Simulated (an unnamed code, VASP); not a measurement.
# BeRhS3: VASP beside the unnamed code

```xyz
5
Lattice="4.2145 0.0000 0.0000 0.0000 4.2145 0.0000 0.0000 0.0000 4.2145" Properties=species:S:1:pos:R:3 pbc="T T T"
Be    0.0000    0.0000    0.0000
Rh    2.1072    2.1072    2.1072
S     0.0000    2.1072    2.1072
S     2.1072    0.0000    2.1072
S     2.1072    2.1072    0.0000
```

Change from the starting cell: species swapped into the KCuCl3 type (Pm-3m, No. 221).

Alike in both runs: task relaxation of cell and atoms; functional PBE; k mesh 4 × 4 × 4; occupations gaussian, width 0.1 eV; collinear spin.

|  | VASP | unnamed code |
| --- | --- | --- |
| version | VASP 6.6.1 | unnamed code |
| potentials or method | VASP PAW PBE potentials, release 64 (Be, Rh_pv, S), cutoff 600 eV | scalar-relativistic, plane waves, PAW |
| valence electrons in the cell | 35 | 37 |

|  | VASP | unnamed code | unnamed code less VASP |
| --- | --- | --- | --- |
| gap on the k mesh at the Fermi level, each at its own relaxed structure (eV) | none | none | - |
| net moment per atom (μB) | 0.00 | 0.00 | 0.000 |
| relaxed volume (Å³/atom) | 19.85 | 19.72 | -0.123 |
| relaxed length of the cell vector where the two differ most in proportion (Å) | 4.630 | 4.620 | -0.0095 |

A gap of «none» marks a metal or a gap that the smearing closes. VASP's potentials hold 35 valence electrons a cell and the unnamed code's 37, so a difference there can come from the potentials and not from the codes. The unnamed code's warnings: seeded moment not kept.

The k mesh is coarse, so the values compare programs but aren't converged. Noted on VASP's run: the volume moved by over 15 %.

Run times:

- unnamed code: 19 s of wall time on 1 thread of an Arm Neoverse V2, started by `dft run input.yaml --threads 1 --pin off --max-ram 2560MiB --backend cpu --events-out ev --progress --plain --runs-dir out`.

Each time is that of a single run on a host shared with other jobs, which can slow it. The unnamed code's time covers its whole relaxation, of 6 steps. The unnamed code was a development build. These times show the scale of the cost.
